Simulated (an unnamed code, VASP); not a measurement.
InAs in VASP and in the unnamed code

File POSCAR:

```
InAs
1.0
    0.0000000000      3.3944961119      2.3999087511
    3.3944961119      0.0000000000      2.3999087511
    3.3944961119      3.3944961119      0.0000000000
In As
1 1
Direct
    0.0000000000      0.0000000000      0.0000000000
    0.7500000000      0.7500000000      0.7500000000
```

File INCAR.step1:

```
PREC = Accurate
ENCUT = 520
ISMEAR = 0
SIGMA = 0.03
LREAL = False
LASPH = True
NELM = 60
NBANDS = 16
GGA = PE
ALGO = Normal
EDIFF = 1E-4
LWAVE = True
LCHARG = False
```

The input INCAR.step2:

```
PREC = Accurate
ENCUT = 520
EDIFF = 1E-7
ISMEAR = 0
SIGMA = 0.03
LREAL = False
LASPH = True
NELM = 60
ALGO = Normal
ISIF = 2
LWAVE = False
LCHARG = True
METAGGA = R2SCAN
LMIXTAU = True
LELF = True
LVHAR = True
NBANDS = 16
ISTART = 1
```

Contents of KPOINTS:

```
regular mesh
0
Gamma
  10 10 10
```

Input for the unnamed code:

```yaml
crystal:
  lattice:
    - [0.0, 3.3944961119, 2.3999087511]
    - [3.3944961119, 0.0, 2.3999087511]
    - [3.3944961119, 3.3944961119, 0.0]
  atoms:
    - { symbol: In, position: [0.0, 0.0, 0.0] }
    - { symbol: As, position: [0.75, 0.75, 0.75] }
basis:
  ecutwfc: 500
kpoints:
  mp_grid: { grid: [10, 10, 10] }
hamiltonian:
  xc: r2scan
scf:
  occupations: { method: gaussian, width: 0.03 }
output:
  forces: true
  stress: true
  eigenvalues: true
```

Alike in both runs: task single point; functional r2SCAN; k mesh 10 × 10 × 10; occupations gaussian, width 0.03 eV; no spin polarisation.

|  | VASP | unnamed code |
| --- | --- | --- |
| version | VASP 6.6.1 | unnamed code |
| potentials or method | VASP PAW PBE potentials, release 64 (In_d, As) | scalar-relativistic, plane waves, PAW |
| plane-wave cutoff (eV) | 520 | 500 |
| valence electrons in the cell | 18 | 28 |

|  | VASP | unnamed code | unnamed code less VASP |
| --- | --- | --- | --- |
| gap on the k mesh at the Fermi level (eV) | none | none | - |
| pressure (GPa) | -0.8 | -0.8 | -0.02 |
| traceless stress, the component that is largest in VASP (GPa) | 4.38 | 4.38 | +0.003 |

VASP's potentials were made for PBE, not for r2SCAN. A gap of «none» marks a metal or a gap that the smearing closes. With one functional, cell and mesh, what is left measures potentials, basis and numerics. VASP's potentials hold 18 valence electrons a cell and the unnamed code's 28, so a difference there can come from the potentials and not from the codes.

Run times:

- unnamed code: 6 s of wall time on 1 thread of an AMD EPYC 9R45 (Zen 5), started by `dft run input.yaml --threads 1 --pin off --max-ram 2560MiB --backend cpu --events-out ev --progress --plain --runs-dir out`.

Each time is that of a single run on a host shared with other jobs, which can slow it. A run may also have computed things that aren't shown. The unnamed code was a development build.
